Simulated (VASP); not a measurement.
# MgO in VASP: notebook

The runs below take MgO through single point, with PBE+D3(BJ).

Everything below comes from runs of VASP 6.6.1. Logs are shortened: lines on timing, memory, paths and dates and some standing lists are left out, and cuts for length are marked.

## Step 1: The cell of the first run

The cell holds a slab with vacuum, 4 atoms: a = 3.295 Å, b = 3.295 Å, c = 17.500 Å, α = 90.00°, β = 90.00°, γ = 120.00°.

## Step 2: Single point, PBE+D3(BJ)

INCAR reads:

```
SYSTEM = MgO
  PREC = Accurate
  ENCUT = 520
  EDIFF = 1E-6
  ISMEAR = 0
  SIGMA = 0.05
  LREAL = .False.
  LASPH = .True.
  NELM = 120
  ALGO = Normal
  ISIF = 2
  LWAVE = .False.
  LCHARG = .True.
  LDIPOL = .True.
  IDIPOL = 3
  DIPOL = 0.5 0.5 0.383
  GGA = PE
  IVDW = 12
  LELF = .True.
  LVHAR = .True.
  LVACPOTAV = .True.
  NBANDS = 16
  GGA_COMPAT = .False.
  NELMDL = -8
```

KPOINTS reads:

```
regular mesh
0
Gamma
  9 9 1
  0 0 0
```

POSCAR reads:

```
MgO
1.0
    3.2945170974      0.0000000000      0.0000000000
   -1.6472585487      2.8531354995      0.0000000000
    0.0000000000      0.0000000000     17.5000000000
Mg O
2 2
Direct
    0.3333333333      0.6666666667      0.2571428571
    0.3333333333      1.0000000000      0.5085714286
    0.6666666667      0.3333333333      0.2571428571
    0.6666666667      0.6666666667      0.5085714286
```

Potentials or basis: VASP PAW PBE potentials, release 64 (Mg, O).

On the command line:

```
$ cat potpaw_PBE.64/Mg/POTCAR potpaw_PBE.64/O/POTCAR > POTCAR
$ mpirun -np 1 vasp_std > vasp.out
```

OUTCAR:

```text
SYSTEM = MgO
   PREC = Accurate
   ENCUT = 520
   EDIFF = 1E-6
   ISMEAR = 0
   LREAL = .False.
   LASPH = .True.
   NELM = 120
   ISIF = 2
   GGA = PE
   IVDW = 12
   NELMDL = -8
 IVDW          = 12

 ion  position               nearest neighbor table
   1  0.333  0.667  0.257-   3 1.90   3 1.90   3 1.90
   2  0.333  0.000  0.509-   4 1.90   4 1.90   4 1.90
   3  0.667  0.333  0.257-   1 1.90   1 1.90   1 1.90
   4  0.667  0.667  0.509-   2 1.90   2 1.90   2 1.90

  LATTYP: Found a hexagonal cell.
 ALAT       =     3.2945170974
 C/A-ratio  =     5.3118558753

  Lattice vectors:

 A1 = (   3.2945170974,   0.0000000000,   0.0000000000)
 A2 = (  -1.6472585487,   2.8531354995,   0.0000000000)
 A3 = (   0.0000000000,   0.0000000000,  17.5000000000)

Analysis of symmetry for initial positions (statically):
=====================================================================
 Subroutine PRICEL returns:
 Original cell was already a primitive cell.

 Routine SETGRP: Setting up the symmetry group for a
 hexagonal supercell.

 Subroutine GETGRP returns: Found  2 space group operations
 (whereof  1 operations were pure point group operations)
 out of a pool of 24 trial point group operations.

The static configuration has the point symmetry C_1 .
 The point group associated with its full space group is C_2 .

Analysis of symmetry for dynamics (positions and initial velocities):
=====================================================================
 Subroutine PRICEL returns:
 Original cell was already a primitive cell.

 Routine SETGRP: Setting up the symmetry group for a
 hexagonal supercell.

 Subroutine GETGRP returns: Found  2 space group operations
 (whereof  1 operations were pure point group operations)
 out of a pool of 24 trial point group operations.

The dynamic configuration has the point symmetry C_1 .
 The point group associated with its full space group is C_2 .

 Subroutine INISYM returns: Found  2 space group operations
 (whereof  1 operations are pure point group operations),
 and found     1 'primitive' translations

----------------------------------------------------------------------------------------

                                     Primitive cell

  volume of cell :     164.4948

  direct lattice vectors                    reciprocal lattice vectors
     3.294517097  0.000000000  0.000000000     0.303534621  0.175245795  0.000000000
    -1.647258549  2.853135500  0.000000000     0.000000000  0.350491591  0.000000000
     0.000000000  0.000000000 17.500000000     0.000000000  0.000000000  0.057142857

  length of vectors
     3.294517097  3.294517097 17.500000000     0.350491591  0.350491591  0.057142857

  position of ions in fractional coordinates (direct lattice)
     0.333333333  0.666666667  0.257142857
     0.333333333  0.000000000  0.508571429
     0.666666667  0.333333333  0.257142857
     0.666666667  0.666666667  0.508571429

  ion indices of the primitive-cell ions
   primitive index   ion index
                 1           1
                 2           2
                 3           3
                 4           4

----------------------------------------------------------------------------------------

 KPOINTS: regular mesh

Automatic generation of k-mesh.
 Grid dimensions read from file:
 generate k-points for:    9    9    1

 Generating k-lattice:

  Cartesian coordinates                     Fractional coordinates (reciprocal lattice)
     0.033726069  0.019471755  0.000000000     0.111111111  0.000000000  0.000000000
     0.000000000  0.038943510  0.000000000     0.000000000  0.111111111  0.000000000
     0.000000000  0.000000000  0.057142857     0.000000000  0.000000000  1.000000000

  Length of vectors
     0.038943510  0.038943510  0.057142857

  Shift w.r.t. Gamma in fractional coordinates (k-lattice)
     0.000000000  0.000000000  0.000000000

 Subroutine IBZKPT returns following result:
 ===========================================

 Found     25 irreducible k-points:

 Following reciprocal coordinates:
            Coordinates               Weight
  0.000000  0.000000  0.000000      1.000000
  0.111111  0.000000  0.000000      2.000000
  0.000000  0.111111  0.000000      4.000000
  0.222222  0.000000  0.000000      2.000000
  0.000000  0.222222  0.000000      4.000000
  0.333333 -0.000000  0.000000      2.000000
[... 16 lines left out ...]
 -0.222222 -0.444444  0.000000      4.000000
  0.444444  0.333333  0.000000      4.000000
   k-points           NKPTS =     25   k-points in BZ     NKDIM =     25   number of bands    NBANDS=     16
   number of dos      NEDOS =    301   number of ions     NIONS =      4
   total plane-waves  NPLWV = 109760
   dimension x,y,z NGX =    28 NGY =   28 NGZ =  140
   dimension x,y,z NGXF=    56 NGYF=   56 NGZF=  280
   ions per type =               2   2
   NGX,Y,Z   is equivalent  to a cutoff of  14.13, 14.13, 13.30 a.u.
   NGXF,Y,Z  is equivalent  to a cutoff of  28.26, 28.26, 26.60 a.u.
 SYSTEM =  MgO
   PREC   = accura    normal or accurate (medium, high low for compatibility)
   ISTART =      0    job   : 0-new  1-cont  2-samecut
   ICHARG =      2    charge: 1-file 2-atom 10-const
   ISPIN  =      1    spin polarized calculation?
   LNONCOLLINEAR =      F non collinear calculations
   LSORBIT =      F    spin-orbit coupling
   LASPH  =      T    aspherical Exc in radial PAW
   ENCUT  =  520.0 eV  38.22 Ry    6.18 a.u.   6.13  6.13 32.54*2*pi/ulx,y,z
   NELM   =    120;   NELMIN=  2; NELMDL= -8     # of ELM steps
   EDIFF  = 0.1E-05   stopping-criterion for ELM
   LREAL  =      F    real-space projection
   EDIFFG = 0.1E-04   stopping-criterion for IOM
   NSW    =      0    number of steps for IOM
   IBRION =     -1    ionic relax: 0-MD 1-quasi-New 2-CG
   NFREE  =      0    steps in history (QN), initial steepest desc. (CG)
   ISIF   =      2    stress and relaxation
   ISYM   =      2    0-nonsym 1-usesym 2-fastsym
   POTIM  = 0.5000    time-step for ionic-motion
   TEBEG  =    0.0;   TEEND  =   0.0 temperature during run
   PSTRESS=    0.0 pullay stress
   NELECT =      16.0000    total number of electrons
   NUPDOWN=      -1.0000    fix difference up-down
   EMIN   =  10.00;   EMAX   =-10.00  energy-range for DOS
   EFERMI =   0.00;   METHOD = LEGACY
   ISMEAR =     0;   SIGMA  =   0.05  broadening in eV -4-tet -1-fermi 0-gaus
   EFERMI_NEDOS =   21; number of points for ismear=-14 and -15
   IALGO  =     38    algorithm
   IMIX   =      4    mixing-type and parameters
     AMIX     =   0.40;   BMIX     =  1.00
     AMIX_MAG =   1.60;   BMIX_MAG =  1.00
  volume/ion in A,a.u.               =      41.12       277.52
  Fermi-wavevector in a.u.,A,eV,Ry     =   0.752889  1.422753  7.712345  0.566841
  Thomas-Fermi vector in A             =   1.850203
   LORBIT       =      0    0 simple, 1 ext, 2 COOP (PROOUT), +10 PAW based schemes
   GGA     = PE    functional components
   LHFCALC =     F    Hartree Fock is set to
   AEXX    =    0.0000 exact exchange contribution
   IVDW    =    12    specifies the selected vdW correction
   LEPSILON=     F    determine dielectric tensor
   LRPA    =     F    only Hartree local field effects (RPA)
 non-spin polarized calculation
 Gauss-broadening in eV      SIGMA  =   0.05
  energy-cutoff  :      520.00
  volume of cell :      164.49
 maximum number of plane-waves:      4470
 NGX is ok and might be reduce to    28
   NGX = 13   NGY = 13   NGZ = 65

 dipolmoment           0.000000      0.000000     -0.000000 electrons x Angstroem

 number of electron      15.9999998 magnetization

 dipolmoment           0.000000      0.000000      0.000001 electrons x Angstroem

 Free energy of the ion-electron system (eV)
  ---------------------------------------------------
  ext. energy  EPLUGINS =         0.00000000
  ---------------------------------------------------
  free energy    TOTEN  =       -21.97347203 eV

  energy without entropy =      -21.97347203  energy(sigma->0) =      -21.97347203

 E-fermi :  -3.4118     XC(G=0):  -3.8669

 val. band max:       -3.6294025788   @ k =   0.3333   0.3333   0.0000
 cond. band min:      -0.6386355931   @ k =   0.0000   0.0000   0.0000
 fundamental gap:      2.9907669857
 Fermi energy:        -3.4118122388

 k-point     1 :       0.0000    0.0000    0.0000
  band No.  band energies     occupation
      1     -19.0130      2.00000
      2     -19.0051      2.00000
      3      -4.7979      2.00000
      4      -4.4509      2.00000
      5      -3.9898      2.00000
      6      -3.9884      2.00000
[... 8 lines left out ...]
     15       4.9052      0.00000
     16       7.6404      0.00000

 k-point     2 :       0.1111    0.0000    0.0000
  band No.  band energies     occupation
      1     -18.9667      2.00000
      2     -18.9591      2.00000
      3      -4.7029      2.00000
      4      -4.3888      2.00000
      5      -4.3206      2.00000
      6      -4.2813      2.00000
[... 8 lines left out ...]
     15       5.1404      0.00000
     16       7.8316      0.00000

 k-point     3 :       0.0000    0.1111    0.0000
  band No.  band energies     occupation
      1     -18.9667      2.00000
      2     -18.9591      2.00000
      3      -4.7028      2.00000
      4      -4.3909      2.00000
      5      -4.3164      2.00000
      6      -4.2816      2.00000
[... 8 lines left out ...]
     15       5.1411      0.00000
     16       7.8354      0.00000

 k-point     4 :       0.2222    0.0000    0.0000
  band No.  band energies     occupation
      1     -18.8470      2.00000
      2     -18.8405      2.00000
      3      -5.0039      2.00000
      4      -4.9555      2.00000
      5      -4.4283      2.00000
      6      -4.1577      2.00000
[... 8 lines left out ...]
     15       5.7757      0.00000
     16       7.9082      0.00000

 k-point     5 :       0.0000    0.2222    0.0000
  band No.  band energies     occupation
      1     -18.8469      2.00000
      2     -18.8406      2.00000
      3      -4.9978      2.00000
      4      -4.9601      2.00000
      5      -4.4256      2.00000
      6      -4.1597      2.00000
[... 8 lines left out ...]
     15       5.7837      0.00000
     16       7.8799      0.00000

 k-point     6 :       0.3333   -0.0000    0.0000
  band No.  band energies     occupation
      1     -18.7065      2.00000
      2     -18.7013      2.00000
      3      -5.6115      2.00000
      4      -5.5606      2.00000
      5      -4.1618      2.00000
      6      -4.1580      2.00000
[... 8 lines left out ...]
     15       6.2681      0.00000
     16       6.9805      0.00000
[... 267 lines left out ...]
 k-point    21 :      -0.2222    0.4444    0.0000
  band No.  band energies     occupation
      1     -18.6441      2.00000
      2     -18.6406      2.00000
      3      -5.5841      2.00000
      4      -5.5513      2.00000
      5      -4.5416      2.00000
      6      -4.5264      2.00000
[... 8 lines left out ...]
     15       6.3388      0.00000
     16       6.8839      0.00000

 k-point    22 :       0.3333    0.2222    0.0000
  band No.  band energies     occupation
      1     -18.5724      2.00000
      2     -18.5690      2.00000
      3      -5.6703      2.00000
      4      -5.6282      2.00000
      5      -4.8046      2.00000
      6      -4.7921      2.00000
[... 8 lines left out ...]
     15       6.4974      0.00000
     16       6.6478      0.00000

 k-point    23 :      -0.2222   -0.4444    0.0000
  band No.  band energies     occupation
      1     -18.5719      2.00000
      2     -18.5696      2.00000
      3      -5.6599      2.00000
      4      -5.6354      2.00000
      5      -4.8097      2.00000
      6      -4.7893      2.00000
[... 8 lines left out ...]
     15       6.3915      0.00000
     16       6.5454      0.00000

 k-point    24 :       0.4444    0.3333    0.0000
  band No.  band energies     occupation
      1     -18.5721      2.00000
      2     -18.5693      2.00000
      3      -5.6611      2.00000
      4      -5.6358      2.00000
      5      -4.8060      2.00000
      6      -4.7918      2.00000
[... 8 lines left out ...]
     15       6.3635      0.00000
     16       6.7808      0.00000

 [... further k-points ...]

------------------------ aborting loop because EDIFF is reached ----------------------------------------

 Edisp (eV)   -0.40351

 E8    (eV) :    -0.1619

  FORCE on cell =-STRESS in cart. coord.  units (eV):
  Direction    XX          YY          ZZ          XY          YZ          ZX
  --------------------------------------------------------------------------------------
  -------------------------------------------------------------------------------------
  Total      -0.15772    -0.12355    -0.37247    -0.02959     0.06221    -0.03592
  in kB      -1.53616    -1.20342    -3.62782    -0.28816     0.60594    -0.34984
  external pressure =       -2.12 kB  Pullay stress =        0.00 kB

 VOLUME and BASIS-vectors are now :
 -----------------------------------------------------------------------------
  energy-cutoff  :      520.00
  volume of cell :      164.49
      direct lattice vectors                 reciprocal lattice vectors
     3.294517097  0.000000000  0.000000000     0.303534621  0.175245795  0.000000000
    -1.647258549  2.853135500  0.000000000     0.000000000  0.350491591  0.000000000
     0.000000000  0.000000000 17.500000000     0.000000000  0.000000000  0.057142857

 POSITION                                       TOTAL-FORCE (eV/Angst)
 -----------------------------------------------------------------------------------
     -0.00000      1.90209      4.50000         0.008595     -0.004480      0.070126
      1.09817      0.00000      8.90000         0.000418      0.009684     -0.070126
      1.64726      0.95105      4.50000        -0.000454     -0.009621      0.003017
      1.09817      1.90209      8.90000        -0.008559      0.004418     -0.003017
 -----------------------------------------------------------------------------------
    total drift:                                0.000039      0.000030     -0.000003

  FREE ENERGIE OF THE ION-ELECTRON SYSTEM (eV)
  ---------------------------------------------------
  free  energy   TOTEN  =       -22.3769840171 eV

  energy  without entropy=      -22.3769840171  energy(sigma->0) =      -22.37698402

 vacuum level on the upper side and lower side of the slab         1.881         1.881
```

Wall time 2 min (1 thread of AMD EPYC 7R43 (Zen 3), shared host); peak memory 0.3 GiB.

Results:

* Free energy: -22.3770 eV
* Largest force: 0.071 eV/Å
* Band gap on the k mesh: 2.99 eV, indirect (least direct gap 3.35 eV)
* Dispersion energy per atom: -0.101 eV

Forces on the atoms (eV/Å):
```
Mg   0.009 -0.004  0.070
Mg   0.000  0.010 -0.070
O    0.000 -0.010  0.003
O   -0.009  0.004 -0.003
```

## Step 3: Single point, PBE+D3(BJ)

INCAR reads:

```
PREC = Accurate ; ENCUT = 520
EDIFF = 1E-6 ; ISMEAR = 0
SIGMA = 0.05 ; LREAL = False
LASPH = True ; NELM = 120
ALGO = Normal ; ISIF = 2
LWAVE = False ; LCHARG = False
LDIPOL = True ; IDIPOL = 3
DIPOL = 0.5 0.5 0.383 ; GGA = PE
IVDW = 12 ; NBANDS = 16
GGA_COMPAT = False ; NELMDL = -8
```

KPOINTS reads:

```
Automatic mesh
0
Gamma
  9 9 1
```

POSCAR reads:

```
MgO
1.0
    3.2945170974      0.0000000000      0.0000000000
   -1.6472585487      2.8531354995      0.0000000000
    0.0000000000      0.0000000000     17.5000000000
Mg O
2 2
Direct
    0.3333333333      0.6666666667      0.2571428571
    0.3333333333      0.8333333333      0.5085714286
    0.6666666667      0.3333333333      0.2571428571
    0.6666666667      0.5000000000      0.5085714286
```

Potentials or basis: VASP PAW PBE potentials, release 64 (Mg, O).

On the command line:

```
$ cat potpaw_PBE.64/Mg/POTCAR potpaw_PBE.64/O/POTCAR > POTCAR
$ mpirun -np 1 vasp_std > vasp.out
```

Wall time 1.9 min (1 thread of AMD EPYC 7R43 (Zen 3), shared host); peak memory 0.3 GiB.

The run converged. Its results:

* Free energy: -22.3671 eV
* Largest force: 0.053 eV/Å
* Band gap on the k mesh: 2.96 eV, indirect (least direct gap 3.34 eV)
* Dispersion energy per atom: -0.101 eV

Forces in eV/Å, atoms in the order of the input:
```
Mg   0.006 -0.006  0.052
Mg  -0.003  0.008 -0.052
O    0.003 -0.008 -0.001
O   -0.006  0.006  0.001
```

Levels at points of the mesh, in eV from the valence-band top:
```
           k point  band 5  band 6  band 7  band 8  band 9  band 10  band 11  band 12
(0.00, 0.00, 0.00)   -0.38   -0.38   -0.38   -0.38    2.96     3.94     5.04     6.22
```
